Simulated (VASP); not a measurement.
# NiO (Fm-3m) in VASP: density of states with PBE

Aim: the density of states of NiO with PBE.

Everything below comes from runs of VASP 6.6.1. Logs are shortened: lines on timing, memory, paths and dates and some standing lists are left out, and cuts for length are marked.

### 1 The cell of the first run

The structure is cubic, space group Fm-3m (No. 225). The conventional cell has a = 4.159 Å, b = 4.159 Å, c = 4.159 Å, α = 90.00°, β = 90.00°, γ = 90.00°. Ni (site symmetry m-3m) has 6 O at 2.08 Å within 2.8 Å. O (site symmetry m-3m) has 6 Ni at 2.08 Å within 2.8 Å.

### 2 Density of states, PBE

Contents of POSCAR:

```
NiO
1.0
    0.0000000000      2.0796301279      2.0796301279
    2.0796301279      0.0000000000      2.0796301279
    2.0796301279      2.0796301279      0.0000000000
Ni O
1 1
Direct
    0.0000000000      0.0000000000      0.0000000000
    0.5000000000      0.5000000000      0.5000000000
```

Contents of INCAR.step1:

```
SYSTEM = NiO
PREC = Accurate
ENCUT = 520
EDIFF = 1E-7
ISMEAR = 0
SIGMA = 0.05
LREAL = .False.
LASPH = .True.
NELM = 80
ALGO = Normal
ISIF = 2
LWAVE = .False.
LCHARG = .True.
LMAXMIX = 4
GGA = PE
NBANDS = 15
```

Contents of KPOINTS.step1:

```
Automatic mesh
0
Gamma
  14 14 14
  0 0 0
```

Contents of INCAR.step2:

```
SYSTEM = NiO
PREC = Accurate
ENCUT = 520
EDIFF = 1E-7
ISMEAR = -5
SIGMA = 0.05
LREAL = .False.
LASPH = .True.
NELM = 80
ALGO = Normal
ISIF = 2
LWAVE = .False.
LCHARG = .False.
LMAXMIX = 4
GGA = PE
LORBIT = 11
NEDOS = 2001
ICHARG = 11
```

Contents of KPOINTS.step2:

```
Automatic mesh
0
Gamma
  21 21 21
  0 0 0
```

Potentials or basis: VASP PAW PBE potentials, release 64 (Ni, O).

Launch:

```bash
> cat potpaw_PBE.64/Ni/POTCAR potpaw_PBE.64/O/POTCAR > POTCAR
> cp INCAR.step1 INCAR
> cp KPOINTS.step1 KPOINTS
> mpirun -np 1 vasp_std > vasp.out
> cp INCAR.step2 INCAR
> cp KPOINTS.step2 KPOINTS
> mpirun -np 1 vasp_std > vasp.out
```

OUTCAR:

```text
SYSTEM = NiO
   PREC = Accurate
   ENCUT = 520
   EDIFF = 1E-7
   ISMEAR = -5
   LREAL = .False.
   LASPH = .True.
   NELM = 80
   ISIF = 2
   GGA = PE
   LORBIT = 11
   ICHARG = 11

 ion  position               nearest neighbor table
   1  0.000  0.000  0.000-   2 2.08   2 2.08   2 2.08   2 2.08   2 2.08   2 2.08
   2  0.500  0.500  0.500-   1 2.08   1 2.08   1 2.08   1 2.08   1 2.08   1 2.08

  LATTYP: Found a face centered cubic cell.
 ALAT       =     4.1592602558

  Lattice vectors:

 A1 = (   0.0000000000,   2.0796301279,   2.0796301279)
 A2 = (   2.0796301279,   0.0000000000,   2.0796301279)
 A3 = (   2.0796301279,   2.0796301279,   0.0000000000)

Analysis of symmetry for initial positions (statically):
=====================================================================
 Subroutine PRICEL returns:
 Original cell was already a primitive cell.

 Routine SETGRP: Setting up the symmetry group for a
 face centered cubic supercell.

 Subroutine GETGRP returns: Found 48 space group operations
 (whereof 48 operations were pure point group operations)
 out of a pool of 48 trial point group operations.

The static configuration has the point symmetry O_h .

Analysis of symmetry for dynamics (positions and initial velocities):
=====================================================================
 Subroutine PRICEL returns:
 Original cell was already a primitive cell.

 Routine SETGRP: Setting up the symmetry group for a
 face centered cubic supercell.

 Subroutine GETGRP returns: Found 48 space group operations
 (whereof 48 operations were pure point group operations)
 out of a pool of 48 trial point group operations.

The dynamic configuration has the point symmetry O_h .

 Subroutine INISYM returns: Found 48 space group operations
 (whereof 48 operations are pure point group operations),
 and found     1 'primitive' translations

----------------------------------------------------------------------------------------

                                     Primitive cell

  volume of cell :      17.9882

  direct lattice vectors                    reciprocal lattice vectors
     0.000000000  2.079630128  2.079630128    -0.240427369  0.240427369  0.240427369
     2.079630128  0.000000000  2.079630128     0.240427369 -0.240427369  0.240427369
     2.079630128  2.079630128  0.000000000     0.240427369  0.240427369 -0.240427369

  length of vectors
     2.941041132  2.941041132  2.941041132     0.416432419  0.416432419  0.416432419

  position of ions in fractional coordinates (direct lattice)
     0.000000000  0.000000000  0.000000000
     0.500000000  0.500000000  0.500000000

  ion indices of the primitive-cell ions
   primitive index   ion index
                 1           1
                 2           2

----------------------------------------------------------------------------------------

 KPOINTS: Automatic mesh

Automatic generation of k-mesh.
 Grid dimensions read from file:
 generate k-points for:   21   21   21

 Generating k-lattice:

  Cartesian coordinates                     Fractional coordinates (reciprocal lattice)
    -0.011448922  0.011448922  0.011448922     0.047619048  0.000000000  0.000000000
     0.011448922 -0.011448922  0.011448922     0.000000000  0.047619048  0.000000000
     0.011448922  0.011448922 -0.011448922     0.000000000  0.000000000  0.047619048

  Length of vectors
     0.019830115  0.019830115  0.019830115

  Shift w.r.t. Gamma in fractional coordinates (k-lattice)
     0.000000000  0.000000000  0.000000000

 TETIRR: Found   1276 inequivalent tetrahedra from    55566

 Subroutine IBZKPT returns following result:
 ===========================================

 Found    286 irreducible k-points:

 Following reciprocal coordinates:
            Coordinates               Weight
  0.000000  0.000000  0.000000      1.000000
  0.047619  0.000000  0.000000      8.000000
  0.095238  0.000000  0.000000      8.000000
  0.142857  0.000000  0.000000      8.000000
  0.190476  0.000000  0.000000      8.000000
  0.238095  0.000000  0.000000      8.000000
[... 16 lines left out ...]
 -0.428571  0.047619  0.000000     24.000000
 -0.380952  0.047619  0.000000     24.000000
 [... further k-points ...]
   k-points           NKPTS =    286   k-points in BZ     NKDIM =    286   number of bands    NBANDS=     12
   number of dos      NEDOS =   2001   number of ions     NIONS =      2
   total plane-waves  NPLWV =  13824
   dimension x,y,z NGX =    24 NGY =   24 NGZ =   24
   dimension x,y,z NGXF=    48 NGYF=   48 NGZF=   48
   ions per type =               1   1
   NGX,Y,Z   is equivalent  to a cutoff of  13.57, 13.57, 13.57 a.u.
   NGXF,Y,Z  is equivalent  to a cutoff of  27.13, 27.13, 27.13 a.u.
 SYSTEM =  NiO
   PREC   = accura    normal or accurate (medium, high low for compatibility)
   ISTART =      0    job   : 0-new  1-cont  2-samecut
   ICHARG =     11    charge: 1-file 2-atom 10-const
   ISPIN  =      1    spin polarized calculation?
   LNONCOLLINEAR =      F non collinear calculations
   LSORBIT =      F    spin-orbit coupling
   LASPH  =      T    aspherical Exc in radial PAW
   ENCUT  =  520.0 eV  38.22 Ry    6.18 a.u.   5.47  5.47  5.47*2*pi/ulx,y,z
   NELM   =     80;   NELMIN=  2; NELMDL=  0     # of ELM steps
   EDIFF  = 0.1E-06   stopping-criterion for ELM
   LREAL  =      F    real-space projection
   EDIFFG = 0.1E-05   stopping-criterion for IOM
   NSW    =      0    number of steps for IOM
   IBRION =     -1    ionic relax: 0-MD 1-quasi-New 2-CG
   NFREE  =      0    steps in history (QN), initial steepest desc. (CG)
   ISIF   =      2    stress and relaxation
   ISYM   =      2    0-nonsym 1-usesym 2-fastsym
   POTIM  = 0.5000    time-step for ionic-motion
   TEBEG  =    0.0;   TEEND  =   0.0 temperature during run
   PSTRESS=    0.0 pullay stress
   NELECT =      16.0000    total number of electrons
   NUPDOWN=      -1.0000    fix difference up-down
   EMIN   =  10.00;   EMAX   =-10.00  energy-range for DOS
   EFERMI =   0.00;   METHOD = LEGACY
   ISMEAR =    -5;   SIGMA  =   0.05  broadening in eV -4-tet -1-fermi 0-gaus
   EFERMI_NEDOS =   21; number of points for ismear=-14 and -15
   IALGO  =     38    algorithm
   IMIX   =      4    mixing-type and parameters
     AMIX     =   0.40;   BMIX     =  1.00
     AMIX_MAG =   1.60;   BMIX_MAG =  1.00
  volume/ion in A,a.u.               =       8.99        60.70
  Fermi-wavevector in a.u.,A,eV,Ry     =   1.574413  2.975210 33.725808  2.478777
  Thomas-Fermi vector in A             =   2.675551
   LORBIT       =     11    0 simple, 1 ext, 2 COOP (PROOUT), +10 PAW based schemes
   GGA     = PE    functional components
   LHFCALC =     F    Hartree Fock is set to
   AEXX    =    0.0000 exact exchange contribution
   IVDW    =     0    specifies the selected vdW correction
   LEPSILON=     F    determine dielectric tensor
   LRPA    =     F    only Hartree local field effects (RPA)
 non-spin polarized calculation
 Fermi weights with tetrahedron method with Bloechl corrections
  energy-cutoff  :      520.00
  volume of cell :       17.99
 maximum number of plane-waves:       531
 NGX is ok and might be reduce to    24

 number of electron      15.9999996 magnetization

 Free energy of the ion-electron system (eV)
  ---------------------------------------------------
  ext. energy  EPLUGINS =         0.00000000
  ---------------------------------------------------
  free energy    TOTEN  =       -11.37856738 eV

  energy without entropy =      -11.37856738  energy(sigma->0) =      -11.37856738

 E-fermi :   8.0630     XC(G=0): -12.7588

 val. band max:        8.1496211476   @ k =   0.2381   0.0000   0.0000
 cond. band min:       8.0562599299   @ k =   0.2857   0.1905   0.0476
 fundamental gap:     -0.0933612177
 Fermi energy:         8.0629939225

 k-point     1 :       0.0000    0.0000    0.0000
  band No.  band energies     occupation
      1     -12.5118      2.00000
      2       4.8954      2.00000
      3       4.8954      2.00000
      4       4.8954      2.00000
      5       6.1562      2.00000
      6       6.1563      2.00000
      7       6.1563      2.00000
      8       6.4889      2.00000
      9       6.4889      2.00000
     10       9.7615      0.00000
     11      25.9429      0.00000
     12      27.2531      0.00000

 k-point     2 :       0.0476    0.0000    0.0000
  band No.  band energies     occupation
      1     -12.4855      2.00000
      2       4.6694      2.00000
      3       4.7627      2.00000
      4       4.7627      2.00000
      5       6.1858      2.00000
      6       6.1858      2.00000
      7       6.2258      2.00000
      8       6.6195      2.00000
      9       6.6195      2.00000
     10       9.9287      0.00000
     11      25.2673      0.00000
     12      27.1831      0.00000

 k-point     3 :       0.0952    0.0000    0.0000
  band No.  band energies     occupation
      1     -12.4084      2.00000
      2       4.1315      2.00000
      3       4.4613      2.00000
      4       4.4613      2.00000
      5       6.2470      2.00000
      6       6.2470      2.00000
      7       6.3521      2.00000
      8       6.9403      2.00000
      9       6.9403      2.00000
     10      10.3721      0.00000
     11      24.1135      0.00000
     12      26.9215      0.00000
[... 286 lines left out ...]
 k-point    23 :      -0.4286    0.0476    0.0000
  band No.  band energies     occupation
      1     -11.1690      2.00000
      2      -0.0692      2.00000
      3       2.5833      2.00000
      4       2.5914      2.00000
      5       6.9535      2.00000
      6       6.9784      2.00000
      7       7.3261      2.00000
      8       9.1423      0.00000
      9       9.3438      0.00000
     10      13.8690      0.00000
     11      18.2827      0.00000
     12      22.2360      0.00000

 k-point    24 :      -0.3810    0.0476    0.0000
  band No.  band energies     occupation
      1     -11.2831      2.00000
      2       0.2036      2.00000
      3       2.6681      2.00000
      4       2.7089      2.00000
      5       6.8770      2.00000
      6       6.9274      2.00000
      7       7.2373      2.00000
      8       8.9457      0.00000
      9       9.2526      0.00000
     10      13.7652      0.00000
     11      18.4982      0.00000
     12      22.5123      0.00000

 [... further k-points ...]

------------------------ aborting loop because EDIFF is reached ----------------------------------------

  FORCE on cell =-STRESS in cart. coord.  units (eV):
  Direction    XX          YY          ZZ          XY          YZ          ZX
  --------------------------------------------------------------------------------------
  -------------------------------------------------------------------------------------
  Total        0.0512364      0.0512364      0.0512364      0.0000000      0.0000000      0.0000000
  in kB        4.5635275      4.5635275      4.5635275      0.0000000      0.0000000      0.0000000
  external PRESSURE =       4.5635275 kB  Pullay stress =       0.0000000 kB

 VOLUME and BASIS-vectors are now :
 -----------------------------------------------------------------------------
  energy-cutoff  :      520.00
  volume of cell :       17.99
      direct lattice vectors                 reciprocal lattice vectors
     0.000000000  2.079630128  2.079630128    -0.240427369  0.240427369  0.240427369
     2.079630128  0.000000000  2.079630128     0.240427369 -0.240427369  0.240427369
     2.079630128  2.079630128  0.000000000     0.240427369  0.240427369 -0.240427369

 POSITION                                       TOTAL-FORCE (eV/Angst)
 -----------------------------------------------------------------------------------
      0.00000      0.00000      0.00000         0.000000     -0.000000      0.000000
      2.07963      2.07963      2.07963        -0.000000      0.000000     -0.000000
 -----------------------------------------------------------------------------------
    total drift:                                0.000000     -0.000000     -0.000000

  FREE ENERGIE OF THE ION-ELECTRON SYSTEM (eV)
  ---------------------------------------------------
  free  energy   TOTEN  =       -11.3785673772 eV

  energy  without entropy=      -11.3785673772  energy(sigma->0) =      -11.37856738

 total charge

# of ion       s       p       d       tot
------------------------------------------
    1        0.328   0.396   8.354   9.078
    2        1.575   3.366   0.000   4.941
--------------------------------------------------
tot          1.903   3.762   8.354  14.019
```

Run time: 48 s. Hardware: 1 thread of Intel Xeon Platinum 8259CL at 2.50GHz (Skylake/Cascade Lake), shared host; peak memory 0.19 GiB.

Results:

| Property | Result |
| --- | --- |
| Valence electrons inside the program's atomic spheres | Ni 9.08; O 4.94 |

Caveat: the run has no spin polarisation; semilocal functionals often make such compounds metallic where correlation or magnetic order opens a gap, which also shifts bond lengths; tetrahedron occupations give inexact forces and stress in metals. Spin polarisation is off, so any magnetic state and its effect on volume and gap are missing.
